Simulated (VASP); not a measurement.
Be2Au, 3 atoms in the cell. It takes space group P6/mmm (No. 191, hexagonal). The conventional cell has a = 3.871 Å, b = 3.871 Å, c = 2.676 Å, α = 90.00°, β = 90.00°, γ = 120.00°. Be (site symmetry -6m2) has 5 Be at 2.24 to 2.68 Å and 6 Au at 2.60 Å within 3.0 Å. Within 3.4 Å of Au (site symmetry 6/mmm) lie 12 Be at 2.60 Å and 2 Au at 2.68 Å. 

```yaml
Program: VASP 6.6.1
Task: single point
Functional: PBE
Potentials_or_basis: VASP PAW PBE potentials, release 64 (Be, Au)
Cutoff: 600 eV
k_mesh: 12 × 12 × 18
Occupations: gaussian, width 0.1 eV
Spin: no spin polarisation
Dipole_correction: no
Further_INCAR_settings: ALGO = Normal; EDIFF = 1e-06; NBANDS = 14
```

Potentials or basis: VASP PAW PBE potentials, release 64 (Be, Au).

Command:

```bash
$ cat potpaw_PBE.64/Be/POTCAR potpaw_PBE.64/Au/POTCAR > POTCAR
$ mpirun -np 1 vasp_std > vasp.out
```

Hardware: 1 thread of Intel Xeon 8259CL (shared host).

Question: How long does it take, and how much memory?

Answer: Run time: 120 s on 1 thread of Intel Xeon 8259CL, on a shared host, peak memory 0.26 GiB. Counts: scf iterations 12, k points 190.
